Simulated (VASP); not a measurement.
The system is Ag.

```
CELL_PARAMETERS angstrom
0.00000 2.04275 2.04275
2.04275 0.00000 2.04275
2.04275 2.04275 0.00000
ATOMIC_POSITIONS crystal
Ag 0.00000 0.00000 0.00000
```

| Item | Value |
| --- | --- |
| Program | VASP 6.6.1 |
| Task | relaxation of cell and atoms |
| Functional | PBE |
| Potentials or basis | VASP PAW PBE potentials, release 64 (Ag) |
| Cutoff | 500 eV |
| k mesh | 18 × 18 × 18 |
| Occupations | gaussian, width 0.1 eV |
| Spin | no spin polarisation |

At the start: pressure 4.6 GPa; volume 17.05 Å³/atom.

Q: Where does the relaxation end?

A: Over 3 steps the energy falls by 10.6 meV/atom and the volume is 17.82 Å³/atom (+4.5 %); space group Fm-3m (No. 225, to 0.1 Å) before and after.

The path:
```csv
step,energy change (eV),largest force (eV/Å),pressure (GPa),volume (Å³)
1,0.0000,0.0000,4.60,17.05
2,-0.0074,0.0000,-2.14,18.29
3,-0.0106,0.0000,0.01,17.82
```

Final structure:
```
Ag
1.0
     0.00000    2.07327    2.07327
     2.07327    0.00000    2.07327
     2.07327    2.07327    0.00000
Ag
1
Direct
  0.00000 0.00000 0.00000
```

The PBE cell relaxation behind this took 44 s (wall time) on one MPI rank of Intel Xeon (Emerald Rapids). The command was `mpirun -np 1 vasp_std > vasp.out`. The host was shared, so the time is rough.
